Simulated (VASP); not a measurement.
# CoW3 (P4/mmm) in VASP: notebook

The runs below take CoW3 through single point, with PBE.

All numbers are computed with VASP 6.6.1; they aren't measurements. Logs are shortened: lines on timing, memory, paths and dates and some standing lists are left out, and cuts for length are marked.

## Step 1: The cell of the first run

It takes space group P4/mmm (No. 123, tetragonal). Conventional cell: a = 3.802 Å, b = 3.802 Å, c = 4.094 Å, α = 90.00°, β = 90.00°, γ = 90.00°. Co (site symmetry 4/mmm) has 12 W at 2.69 to 2.79 Å within 3.5 Å. Within 3.5 Å of W (site symmetry mmm) lie 8 W at 2.69 to 2.79 Å and 4 Co at 2.79 Å. W (site symmetry 4/mmm) has 4 Co at 2.69 Å and 8 W at 2.79 Å within 3.5 Å.

## Step 2: Single point, PBE (strain -0.025 along x and y, +0.050 along z)

INCAR

```
PREC = Accurate
ENCUT = 520
EDIFF = 1E-7
ISMEAR = 0
SIGMA = 0.15
LREAL = False
LASPH = True
NELM = 60
ALGO = Fast
ISIF = 2
LWAVE = False
LCHARG = False
GGA = PE
NBANDS = 34
```

KPOINTS

```
Automatic mesh
0
Gamma
  12 12 12
```

POSCAR

```
CoW3
1.0
    3.8017272066      0.0000000000      0.0000000000
    0.0000000000      3.8017272066      0.0000000000
    0.0000000000      0.0000000000      4.0941677610
Co W
1 3
Direct
    0.0000000000      0.0000000000      0.0000000000
    0.0000000000      0.5000000000      0.5000000000
    0.5000000000      0.0000000000      0.5000000000
    0.5000000000      0.5000000000      0.0000000000
```

Potentials or basis: VASP PAW PBE potentials, release 64 (Co, W_sv).

Launch:

```
> cat potpaw_PBE.64/Co/POTCAR potpaw_PBE.64/W_sv/POTCAR > POTCAR
> mpirun -np 1 vasp_std > vasp.out
```

OUTCAR:

```text
PREC = Accurate
   ENCUT = 520
   EDIFF = 1E-7
   ISMEAR = 0
   LREAL = False
   LASPH = True
   NELM = 60
   ISIF = 2
   GGA = PE

 ion  position               nearest neighbor table
   1  0.000  0.000  0.000-   4 2.69   4 2.69   4 2.69   4 2.69   3 2.79   2 2.79   3 2.79   2 2.79
                             3 2.79   2 2.79   3 2.79   2 2.79
   2  0.000  0.500  0.500-   3 2.69   3 2.69   3 2.69   3 2.69   4 2.79   1 2.79   1 2.79   1 2.79
                             4 2.79   4 2.79   4 2.79   1 2.79
   3  0.500  0.000  0.500-   2 2.69   2 2.69   2 2.69   2 2.69   4 2.79   1 2.79   4 2.79   4 2.79
                             1 2.79   4 2.79   1 2.79   1 2.79
   4  0.500  0.500  0.000-   1 2.69   1 2.69   1 2.69   1 2.69   3 2.79   2 2.79   3 2.79   3 2.79
                             3 2.79   2 2.79   2 2.79   2 2.79

  LATTYP: Found a simple tetragonal cell.
 ALAT       =     3.8017272066
 C/A-ratio  =     1.0769230769

  Lattice vectors:

 A1 = (   3.8017272066,   0.0000000000,   0.0000000000)
 A2 = (   0.0000000000,   3.8017272066,   0.0000000000)
 A3 = (   0.0000000000,   0.0000000000,   4.0941677610)

Analysis of symmetry for initial positions (statically):
=====================================================================
 Subroutine PRICEL returns:
 Original cell was already a primitive cell.

 Routine SETGRP: Setting up the symmetry group for a
 simple tetragonal supercell.

 Subroutine GETGRP returns: Found 16 space group operations
 (whereof 16 operations were pure point group operations)
 out of a pool of 16 trial point group operations.

The static configuration has the point symmetry D_4h.

Analysis of symmetry for dynamics (positions and initial velocities):
=====================================================================
 Subroutine PRICEL returns:
 Original cell was already a primitive cell.

 Routine SETGRP: Setting up the symmetry group for a
 simple tetragonal supercell.

 Subroutine GETGRP returns: Found 16 space group operations
 (whereof 16 operations were pure point group operations)
 out of a pool of 16 trial point group operations.

The dynamic configuration has the point symmetry D_4h.

 Subroutine INISYM returns: Found 16 space group operations
 (whereof 16 operations are pure point group operations),
 and found     1 'primitive' translations

----------------------------------------------------------------------------------------

                                     Primitive cell

  volume of cell :      59.1735

  direct lattice vectors                    reciprocal lattice vectors
     3.801727207  0.000000000  0.000000000     0.263038336  0.000000000  0.000000000
     0.000000000  3.801727207  0.000000000     0.000000000  0.263038336  0.000000000
     0.000000000  0.000000000  4.094167761     0.000000000  0.000000000  0.244249884

  length of vectors
     3.801727207  3.801727207  4.094167761     0.263038336  0.263038336  0.244249884

  position of ions in fractional coordinates (direct lattice)
     0.000000000  0.000000000  0.000000000
     0.000000000  0.500000000  0.500000000
     0.500000000  0.000000000  0.500000000
     0.500000000  0.500000000  0.000000000

  ion indices of the primitive-cell ions
   primitive index   ion index
                 1           1
                 2           2
                 3           3
                 4           4

----------------------------------------------------------------------------------------

 KPOINTS: Automatic mesh

Automatic generation of k-mesh.
 Grid dimensions read from file:
 generate k-points for:   12   12   12

 Generating k-lattice:

  Cartesian coordinates                     Fractional coordinates (reciprocal lattice)
     0.021919861  0.000000000  0.000000000     0.083333333  0.000000000  0.000000000
     0.000000000  0.021919861  0.000000000     0.000000000  0.083333333  0.000000000
     0.000000000  0.000000000  0.020354157     0.000000000  0.000000000  0.083333333

  Length of vectors
     0.021919861  0.021919861  0.020354157

  Shift w.r.t. Gamma in fractional coordinates (k-lattice)
     0.000000000  0.000000000  0.000000000

 Subroutine IBZKPT returns following result:
 ===========================================

 Found    196 irreducible k-points:

 Following reciprocal coordinates:
            Coordinates               Weight
  0.000000  0.000000  0.000000      1.000000
  0.083333  0.000000  0.000000      4.000000
  0.166667  0.000000  0.000000      4.000000
  0.250000  0.000000  0.000000      4.000000
  0.333333  0.000000  0.000000      4.000000
  0.416667  0.000000  0.000000      4.000000
[... 16 lines left out ...]
  0.333333  0.333333  0.000000      4.000000
  0.416667  0.333333  0.000000      8.000000
 [... further k-points ...]
   k-points           NKPTS =    196   k-points in BZ     NKDIM =    196   number of bands    NBANDS=     34
   number of dos      NEDOS =    301   number of ions     NIONS =      4
   total plane-waves  NPLWV =  23520
   dimension x,y,z NGX =    28 NGY =   28 NGZ =   30
   dimension x,y,z NGXF=    56 NGYF=   56 NGZF=   60
   ions per type =               1   3
   NGX,Y,Z   is equivalent  to a cutoff of  12.24, 12.24, 12.18 a.u.
   NGXF,Y,Z  is equivalent  to a cutoff of  24.49, 24.49, 24.36 a.u.
 SYSTEM =  unknown system
   PREC   = accura    normal or accurate (medium, high low for compatibility)
   ISTART =      0    job   : 0-new  1-cont  2-samecut
   ICHARG =      2    charge: 1-file 2-atom 10-const
   ISPIN  =      1    spin polarized calculation?
   LNONCOLLINEAR =      F non collinear calculations
   LSORBIT =      F    spin-orbit coupling
   LASPH  =      T    aspherical Exc in radial PAW
   ENCUT  =  520.0 eV  38.22 Ry    6.18 a.u.   7.07  7.07  7.61*2*pi/ulx,y,z
   NELM   =     60;   NELMIN=  2; NELMDL= -5     # of ELM steps
   EDIFF  = 0.1E-06   stopping-criterion for ELM
   LREAL  =      F    real-space projection
   EDIFFG = 0.1E-05   stopping-criterion for IOM
   NSW    =      0    number of steps for IOM
   IBRION =     -1    ionic relax: 0-MD 1-quasi-New 2-CG
   NFREE  =      0    steps in history (QN), initial steepest desc. (CG)
   ISIF   =      2    stress and relaxation
   ISYM   =      2    0-nonsym 1-usesym 2-fastsym
   POTIM  = 0.5000    time-step for ionic-motion
   TEBEG  =    0.0;   TEEND  =   0.0 temperature during run
   PSTRESS=    0.0 pullay stress
   NELECT =      51.0000    total number of electrons
   NUPDOWN=      -1.0000    fix difference up-down
   EMIN   =  10.00;   EMAX   =-10.00  energy-range for DOS
   EFERMI =   0.00;   METHOD = LEGACY
   ISMEAR =     0;   SIGMA  =   0.15  broadening in eV -4-tet -1-fermi 0-gaus
   EFERMI_NEDOS =   21; number of points for ismear=-14 and -15
   IALGO  =     68    algorithm
   IMIX   =      4    mixing-type and parameters
     AMIX     =   0.40;   BMIX     =  1.00
     AMIX_MAG =   1.60;   BMIX_MAG =  1.00
  volume/ion in A,a.u.               =      14.79        99.83
  Fermi-wavevector in a.u.,A,eV,Ry     =   1.557958  2.944113 33.024506  2.427233
  Thomas-Fermi vector in A             =   2.661532
   LORBIT       =      0    0 simple, 1 ext, 2 COOP (PROOUT), +10 PAW based schemes
   GGA     = PE    functional components
   LHFCALC =     F    Hartree Fock is set to
   AEXX    =    0.0000 exact exchange contribution
   IVDW    =     0    specifies the selected vdW correction
   LEPSILON=     F    determine dielectric tensor
   LRPA    =     F    only Hartree local field effects (RPA)
 non-spin polarized calculation
 RMM-DIIS sequential band-by-band and
 Gauss-broadening in eV      SIGMA  =   0.15
  energy-cutoff  :      520.00
  volume of cell :       59.17
 maximum number of plane-waves:      1616
   NGX = 15   NGY = 15   NGZ = 15

 number of electron      51.0000013 magnetization

 Free energy of the ion-electron system (eV)
  ---------------------------------------------------
  ext. energy  EPLUGINS =         0.00000000
  ---------------------------------------------------
  free energy    TOTEN  =       -44.84115860 eV

  energy without entropy =      -44.78729061  energy(sigma->0) =      -44.81422461

 E-fermi :  10.6048     XC(G=0): -13.5095

 val. band max:       10.6036069710   @ k =   0.0833   0.0833   0.0833
 cond. band min:      10.6049155367   @ k =   0.5000   0.0833   0.1667
 fundamental gap:      0.0013085658
 Fermi energy:        10.6047950741

 k-point     1 :       0.0000    0.0000    0.0000
  band No.  band energies     occupation
      1     -63.1620      2.00000
      2     -63.0092      2.00000
      3     -62.8968      2.00000
      4     -27.8228      2.00000
      5     -27.8215      2.00000
      6     -27.8215      2.00000
[... 26 lines left out ...]
     33      16.2253      0.00000
     34      16.7414      0.00000

 k-point     2 :       0.0833    0.0000    0.0000
  band No.  band energies     occupation
      1     -63.1605      2.00000
      2     -63.0082      2.00000
      3     -62.8993      2.00000
      4     -27.8128      2.00000
      5     -27.8094      2.00000
      6     -27.8063      2.00000
[... 26 lines left out ...]
     33      16.0593      0.00000
     34      16.7518      0.00000

 k-point     3 :       0.1667    0.0000    0.0000
  band No.  band energies     occupation
      1     -63.1562      2.00000
      2     -63.0050      2.00000
      3     -62.9067      2.00000
      4     -27.7842      2.00000
      5     -27.7745      2.00000
      6     -27.7613      2.00000
[... 26 lines left out ...]
     33      15.5925      0.00000
     34      16.8208      0.00000
[... 704 lines left out ...]
 k-point    23 :       0.3333    0.3333    0.0000
  band No.  band energies     occupation
      1     -63.1321      2.00000
      2     -62.9821      2.00000
      3     -62.9523      2.00000
      4     -27.8227      2.00000
      5     -27.5793      2.00000
      6     -27.5419      2.00000
[... 26 lines left out ...]
     33      14.5193      0.00000
     34      14.9766      0.00000

 k-point    24 :       0.4167    0.3333    0.0000
  band No.  band energies     occupation
      1     -63.1291      2.00000
      2     -62.9765      2.00000
      3     -62.9608      2.00000
      4     -27.8071      2.00000
      5     -27.6750      2.00000
      6     -27.4863      2.00000
[... 26 lines left out ...]
     33      14.2386      0.00000
     34      14.8369      0.00000

 [... further k-points ...]

------------------------ aborting loop because EDIFF is reached ----------------------------------------

  FORCE on cell =-STRESS in cart. coord.  units (eV):
  Direction    XX          YY          ZZ          XY          YZ          ZX
  --------------------------------------------------------------------------------------
  -------------------------------------------------------------------------------------
  Total        0.8961427      0.8961427     -0.3522451      0.0000000      0.0000000      0.0000000
  in kB       24.2638786     24.2638786     -9.5373552      0.0000000      0.0000000      0.0000000
  external PRESSURE =      12.9968007 kB  Pullay stress =       0.0000000 kB

 VOLUME and BASIS-vectors are now :
 -----------------------------------------------------------------------------
  energy-cutoff  :      520.00
  volume of cell :       59.17
      direct lattice vectors                 reciprocal lattice vectors
     3.801727207  0.000000000  0.000000000     0.263038336  0.000000000  0.000000000
     0.000000000  3.801727207  0.000000000     0.000000000  0.263038336  0.000000000
     0.000000000  0.000000000  4.094167761     0.000000000  0.000000000  0.244249884

 POSITION                                       TOTAL-FORCE (eV/Angst)
 -----------------------------------------------------------------------------------
      0.00000      0.00000      0.00000         0.000000      0.000000      0.000000
      0.00000      1.90086      2.04708         0.000000      0.000000      0.000000
      1.90086      0.00000      2.04708         0.000000      0.000000      0.000000
      1.90086      1.90086      0.00000         0.000000      0.000000      0.000000
 -----------------------------------------------------------------------------------
    total drift:                                0.000000      0.000000      0.000000

  FREE ENERGIE OF THE ION-ELECTRON SYSTEM (eV)
  ---------------------------------------------------
  free  energy   TOTEN  =       -44.8411586023 eV

  energy  without entropy=      -44.7872906124  energy(sigma->0) =      -44.81422461
```

Run time: 3.5 min. Hardware: 1 thread of Intel Xeon 6975P-C (Granite Rapids), shared host; peak memory 0.41 GiB.

Results:

```
Free energy            : -44.8412 eV
Pressure               : 1.3 GPa
Band gap on the k mesh : zero (an odd number of electrons rules out a gap without spin polarisation)
```

Caveat: the cell differs from its parent crystal (strain -0.025 along x and y, +0.050 along z); spin-orbit coupling is left out, which moves the levels of the heavy elements; the run has no spin polarisation. Spin polarisation is off, so any magnetic state and its effect on volume and gap are missing.

(Part 1 of 2 ends here.)
